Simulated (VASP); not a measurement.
# GaN (Cm) in VASP: single point with PBE

Aim: the single point of GaN with PBE.

Program: VASP 6.6.1. These are calculated values, not measurements. Logs are shortened: lines on timing, memory, paths and dates and some standing lists are left out, and cuts for length are marked.

### 1 The cell of the first run

Symmetry: Cm, No. 8, monoclinic system. Conventional cell: a = 5.574 Å, b = 3.218 Å, c = 10.850 Å, α = 90.00°, β = 104.89°, γ = 90.00°. Ga (site symmetry m) has 4 N at 1.97 to 1.98 Å within 2.6 Å. Ga (site symmetry m) has 4 N at 1.97 to 1.98 Å within 2.6 Å. Within 2.6 Å of Ga (site symmetry m) lie 5 N at 1.97 to 2.55 Å. Within 2.6 Å of Ga (site symmetry m) lie 4 N at 1.97 to 1.98 Å. N (site symmetry m) has 4 Ga at 1.97 to 1.98 Å within 2.6 Å. N (site symmetry m) has 4 Ga at 1.97 to 1.98 Å within 2.6 Å. Within 2.6 Å of N (site symmetry m) lie 5 Ga at 1.97 to 2.55 Å. Within 2.6 Å of N (site symmetry m) lie 4 Ga at 1.97 to 1.98 Å.

### 2 Single point, PBE

Contents of INCAR:

```
SYSTEM = GaN
PREC = Accurate
ENCUT = 520
EDIFF = 1E-6
ISMEAR = 0
SIGMA = 0.05
LREAL = .False.
LASPH = .True.
NELM = 80
ALGO = Normal
ISIF = 2
LWAVE = .False.
LCHARG = .False.
GGA = PE
NBANDS = 46
ISYM = 0
```

Contents of KPOINTS:

```
Automatic mesh
0
Gamma
  10 10 3
  0 0 0
```

Contents of POSCAR:

```
GaN
1.0
   -3.2184289111      0.0000000000      0.0000000000
   -1.6092144555     -2.7872411973      0.0000000000
   -1.6092144556      0.0000000000     10.4860608832
Ga N
4 4
Direct
    0.2554254116      0.3333333333      0.1558158435
    0.0054254116      0.3333333333      0.6558158435
    0.2137587449      0.6666666667      0.9058158435
    0.4637587449      0.6666666667      0.4058158435
   -0.0887587449      0.3333333333      0.8441841565
    0.1612412551      0.3333333333      0.3441841565
    0.6195745884      0.6666666667      0.0941841565
    0.3695745884      0.6666666667      0.5941841565
```

Potentials or basis: VASP PAW PBE potentials, release 64 (Ga_d, N).

On the command line:

```bash
$ cat potpaw_PBE.64/Ga_d/POTCAR potpaw_PBE.64/N/POTCAR > POTCAR
$ mpirun -np 1 vasp_std > vasp.out
```

OUTCAR:

```text
SYSTEM = GaN
   PREC = Accurate
   ENCUT = 520
   EDIFF = 1E-6
   ISMEAR = 0
   LREAL = .False.
   LASPH = .True.
   NELM = 80
   ISIF = 2
   GGA = PE
   ISYM = 0

 ion  position               nearest neighbor table
   1  0.255  0.333  0.156-   7 1.97   7 1.97   7 1.97   6 1.98   3 2.78
   2  0.005  0.333  0.656-   8 1.97   8 1.97   8 1.97   5 1.98
   3  0.214  0.667  0.906-   5 1.97   5 1.97   5 1.97   1 2.78
   4  0.464  0.667  0.406-   6 1.97   6 1.97   6 1.97   8 1.98
   5  0.911  0.333  0.844-   3 1.97   3 1.97   3 1.97   2 1.98
   6  0.161  0.333  0.344-   4 1.97   4 1.97   4 1.97   1 1.98
   7  0.620  0.667  0.094-   1 1.97   1 1.97   1 1.97
   8  0.370  0.667  0.594-   2 1.97   2 1.97   2 1.97   4 1.98

IMPORTANT INFORMATION: All symmetrisations will be switched off!
NOSYMM: (Re-)initialisation of all symmetry stuff for point group C_1.

----------------------------------------------------------------------------------------

                                     Primitive cell

  volume of cell :      94.0656

  direct lattice vectors                    reciprocal lattice vectors
    -3.218428911  0.000000000  0.000000000    -0.310710607  0.179388852 -0.047682348
    -1.609214456 -2.787241197  0.000000000     0.000000000 -0.358777705  0.000000000
    -1.609214456  0.000000000 10.486060883     0.000000000  0.000000000  0.095364695

  length of vectors
     3.218428911  3.218428911 10.608819162     0.361932380  0.358777705  0.095364695

  position of ions in fractional coordinates (direct lattice)
     0.255425412  0.333333333  0.155815844
     0.005425412  0.333333333  0.655815844
     0.213758745  0.666666667  0.905815844
     0.463758745  0.666666667  0.405815844
     0.911241255  0.333333333  0.844184156
     0.161241255  0.333333333  0.344184156
     0.619574588  0.666666667  0.094184156
     0.369574588  0.666666667  0.594184156

  ion indices of the primitive-cell ions
   primitive index   ion index
                 1           1
                 2           2
                 3           3
                 4           4
                 5           5
                 6           6
                 7           7
                 8           8

----------------------------------------------------------------------------------------

 KPOINTS: Automatic mesh

Automatic generation of k-mesh.
 Grid dimensions read from file:
 generate k-points for:   10   10    3

 Generating k-lattice:

  Cartesian coordinates                     Fractional coordinates (reciprocal lattice)
    -0.031071061  0.017938885 -0.004768235     0.100000000  0.000000000  0.000000000
     0.000000000 -0.035877770  0.000000000     0.000000000  0.100000000  0.000000000
     0.000000000  0.000000000  0.031788232     0.000000000  0.000000000  0.333333333

  Length of vectors
     0.036193238  0.035877770  0.031788232

  Shift w.r.t. Gamma in fractional coordinates (k-lattice)
     0.000000000  0.000000000  0.000000000

 -----------------------------------------------------------------------------
|                                                                             |
|           W    W    AA    RRRRR   N    N  II  N    N   GGGG   !!!           |
|           W    W   A  A   R    R  NN   N  II  NN   N  G    G  !!!           |
|           W    W  A    A  R    R  N N  N  II  N N  N  G       !!!           |
|           W WW W  AAAAAA  RRRRR   N  N N  II  N  N N  G  GGG   !            |
|           WW  WW  A    A  R   R   N   NN  II  N   NN  G    G                |
|           W    W  A    A  R    R  N    N  II  N    N   GGGG   !!!           |
|                                                                             |
|     Your reciprocal lattice and k-lattice belong to different lattice       |
|     classes:                                                                |
|                                                                             |
|        The reciprocal lattice is body-centered orthorhombic,                |
|        whereas your k-lattice is base-centered monoclinic.                  |
|                                                                             |
|     Results are often still useful ...                                      |
|                                                                             |
 -----------------------------------------------------------------------------

 WARNING: IBZKPT: internal override: KBLOWUP is changed to .FALSE.
      ... skipping the blow-up phase ...

 Subroutine IBZKPT returns following result:
 ===========================================

 Found    152 irreducible k-points:

 Following reciprocal coordinates:
            Coordinates               Weight
  0.000000  0.000000  0.000000      1.000000
  0.100000  0.000000  0.000000      2.000000
  0.200000  0.000000  0.000000      2.000000
  0.300000  0.000000  0.000000      2.000000
  0.400000  0.000000  0.000000      2.000000
  0.500000 -0.000000  0.000000      1.000000
[... 16 lines left out ...]
 -0.400000  0.200000 -0.000000      2.000000
 -0.300000  0.200000  0.000000      2.000000
 [... further k-points ...]
   k-points           NKPTS =    152   k-points in BZ     NKDIM =    152   number of bands    NBANDS=     46
   number of dos      NEDOS =    301   number of ions     NIONS =      8
   total plane-waves  NPLWV =  46080
   dimension x,y,z NGX =    24 NGY =   24 NGZ =   80
   dimension x,y,z NGXF=    48 NGYF=   48 NGZF=  160
   ions per type =               4   4
   NGX,Y,Z   is equivalent  to a cutoff of  12.40, 12.40, 12.54 a.u.
   NGXF,Y,Z  is equivalent  to a cutoff of  24.79, 24.79, 25.07 a.u.
 SYSTEM =  GaN
   PREC   = accura    normal or accurate (medium, high low for compatibility)
   ISTART =      0    job   : 0-new  1-cont  2-samecut
   ICHARG =      2    charge: 1-file 2-atom 10-const
   ISPIN  =      1    spin polarized calculation?
   LNONCOLLINEAR =      F non collinear calculations
   LSORBIT =      F    spin-orbit coupling
   LASPH  =      T    aspherical Exc in radial PAW
   ENCUT  =  520.0 eV  38.22 Ry    6.18 a.u.   5.98  5.98 19.73*2*pi/ulx,y,z
   NELM   =     80;   NELMIN=  2; NELMDL= -5     # of ELM steps
   EDIFF  = 0.1E-05   stopping-criterion for ELM
   LREAL  =      F    real-space projection
   EDIFFG = 0.1E-04   stopping-criterion for IOM
   NSW    =      0    number of steps for IOM
   IBRION =     -1    ionic relax: 0-MD 1-quasi-New 2-CG
   NFREE  =      0    steps in history (QN), initial steepest desc. (CG)
   ISIF   =      2    stress and relaxation
   ISYM   =      0    0-nonsym 1-usesym 2-fastsym
   POTIM  = 0.5000    time-step for ionic-motion
   TEBEG  =    0.0;   TEEND  =   0.0 temperature during run
   PSTRESS=    0.0 pullay stress
   NELECT =      72.0000    total number of electrons
   NUPDOWN=      -1.0000    fix difference up-down
   EMIN   =  10.00;   EMAX   =-10.00  energy-range for DOS
   EFERMI =   0.00;   METHOD = LEGACY
   ISMEAR =     0;   SIGMA  =   0.05  broadening in eV -4-tet -1-fermi 0-gaus
   EFERMI_NEDOS =   21; number of points for ismear=-14 and -15
   IALGO  =     38    algorithm
   IMIX   =      4    mixing-type and parameters
     AMIX     =   0.40;   BMIX     =  1.00
     AMIX_MAG =   1.60;   BMIX_MAG =  1.00
  volume/ion in A,a.u.               =      11.76        79.35
  Fermi-wavevector in a.u.,A,eV,Ry     =   1.497529  2.829920 30.512351  2.242595
  Thomas-Fermi vector in A             =   2.609406
   LORBIT       =      0    0 simple, 1 ext, 2 COOP (PROOUT), +10 PAW based schemes
   GGA     = PE    functional components
   LHFCALC =     F    Hartree Fock is set to
   AEXX    =    0.0000 exact exchange contribution
   IVDW    =     0    specifies the selected vdW correction
   LEPSILON=     F    determine dielectric tensor
   LRPA    =     F    only Hartree local field effects (RPA)
 non-spin polarized calculation
 Gauss-broadening in eV      SIGMA  =   0.05
  energy-cutoff  :      520.00
  volume of cell :       94.07
 maximum number of plane-waves:      2566
   NGX = 11   NGY = 11   NGZ = 39

 number of electron      71.9999958 magnetization

 Free energy of the ion-electron system (eV)
  ---------------------------------------------------
  ext. energy  EPLUGINS =         0.00000000
  ---------------------------------------------------
  free energy    TOTEN  =       -47.33577954 eV

  energy without entropy =      -47.33577954  energy(sigma->0) =      -47.33577954

 E-fermi :   5.5979     XC(G=0): -11.5594

 val. band max:        5.3380716557   @ k =   0.0000   0.0000   0.0000
 cond. band min:       6.2433082315   @ k =   0.0000   0.0000   0.0000
 fundamental gap:      0.9052365758
 Fermi energy:         5.5978613047

 k-point     1 :       0.0000    0.0000    0.0000
  band No.  band energies     occupation
      1     -10.7850      2.00000
      2     -10.2961      2.00000
      3     -10.0349      2.00000
      4      -9.6211      2.00000
      5      -8.9507      2.00000
      6      -8.9258      2.00000
[... 38 lines left out ...]
     45      14.6860      0.00000
     46      14.9225      0.00000

 k-point     2 :       0.1000    0.0000    0.0000
  band No.  band energies     occupation
      1     -10.7008      2.00000
      2     -10.2450      2.00000
      3      -9.9817      2.00000
      4      -9.5911      2.00000
      5      -8.9522      2.00000
      6      -8.9304      2.00000
[... 38 lines left out ...]
     45      14.3981      0.00000
     46      14.8413      0.00000

 k-point     3 :       0.2000    0.0000    0.0000
  band No.  band energies     occupation
      1     -10.4991      2.00000
      2     -10.1167      2.00000
      3      -9.8629      2.00000
      4      -9.5194      2.00000
      5      -8.9565      2.00000
      6      -8.9139      2.00000
[... 38 lines left out ...]
     45      14.0169      0.00000
     46      14.8379      0.00000

 k-point     4 :       0.3000    0.0000    0.0000
  band No.  band energies     occupation
      1     -10.3121      2.00000
      2      -9.9738      2.00000
      3      -9.7497      2.00000
      4      -9.4466      2.00000
      5      -8.9460      2.00000
      6      -8.8963      2.00000
[... 920 lines left out ...]
     45      13.5395      0.00000
     46      14.1577      0.00000

 k-point    23 :      -0.4000    0.2000   -0.0000
  band No.  band energies     occupation
      1     -10.1746      2.00000
      2      -9.8248      2.00000
      3      -9.6347      2.00000
      4      -9.3754      2.00000
      5      -8.9262      2.00000
      6      -8.8722      2.00000
[... 38 lines left out ...]
     45      13.7289      0.00000
     46      14.1075      0.00000

 k-point    24 :      -0.3000    0.2000    0.0000
  band No.  band energies     occupation
      1     -10.1932      2.00000
      2      -9.8466      2.00000
      3      -9.6524      2.00000
      4      -9.3794      2.00000
      5      -8.9309      2.00000
      6      -8.8687      2.00000
[... 38 lines left out ...]
     45      13.6451      0.00000
     46      14.1742      0.00000

 [... further k-points ...]
[... 5 lines left out ...]
  --------------------------------------------------------------------------------------
  -------------------------------------------------------------------------------------
  Total       -3.6881828      0.2811875      2.0529256      0.0000758     -1.1199339     -0.0001635
  in kB      -62.8191672      4.7893402     34.9665636      0.0012917    -19.0753332     -0.0027853
  external PRESSURE =      -7.6877545 kB  Pullay stress =       0.0000000 kB

 VOLUME and BASIS-vectors are now :
 -----------------------------------------------------------------------------
  energy-cutoff  :      520.00
  volume of cell :       94.07
      direct lattice vectors                 reciprocal lattice vectors
    -3.218428911  0.000000000  0.000000000    -0.310710607  0.179388852 -0.047682348
    -1.609214456 -2.787241197  0.000000000     0.000000000 -0.358777705  0.000000000
    -1.609214456  0.000000000 10.486060883     0.000000000  0.000000000  0.095364695

 POSITION                                       TOTAL-FORCE (eV/Angst)
 -----------------------------------------------------------------------------------
     -1.60921     -0.92908      1.63389        -0.000012      0.508361      0.455032
     -1.60921     -0.92908      6.87692         0.000026      0.078757     -0.304525
     -3.21843     -1.85816      9.49844         0.000038     -0.320867      0.062411
     -3.21843     -1.85816      4.25541         0.000062      0.007382     -0.258804
     -4.82764     -0.92908      8.85217        -0.000092      0.497682     -0.184468
     -1.60921     -0.92908      3.60914        -0.000060     -0.064169      0.293876
     -3.21843     -1.85816      0.98762         0.000077     -0.735418     -0.254755
     -3.21843     -1.85816      6.23065        -0.000038      0.028273      0.191234
 -----------------------------------------------------------------------------------
    total drift:                               -0.001896      0.000004     -0.002623

  FREE ENERGIE OF THE ION-ELECTRON SYSTEM (eV)
  ---------------------------------------------------
  free  energy   TOTEN  =       -47.3357795409 eV

  energy  without entropy=      -47.3357795409  energy(sigma->0) =      -47.33577954
```

It took 12 min on 1 thread of Intel Xeon Platinum 8488C (Sapphire Rapids), shared host; peak memory 0.54 GiB.

What came out:

- Free energy: -47.3358 eV
- Pressure: -0.8 GPa
- Largest force: 0.778 eV/Å
- Band gap on the k mesh: 0.91 eV, direct

Forces on the atoms (eV/Å):
```
Ga   0.000  0.508  0.455
Ga   0.000  0.079 -0.305
Ga   0.000 -0.321  0.062
Ga   0.000  0.007 -0.259
N    0.000  0.498 -0.184
N    0.000 -0.064  0.294
N    0.000 -0.735 -0.255
N    0.000  0.028  0.191
```
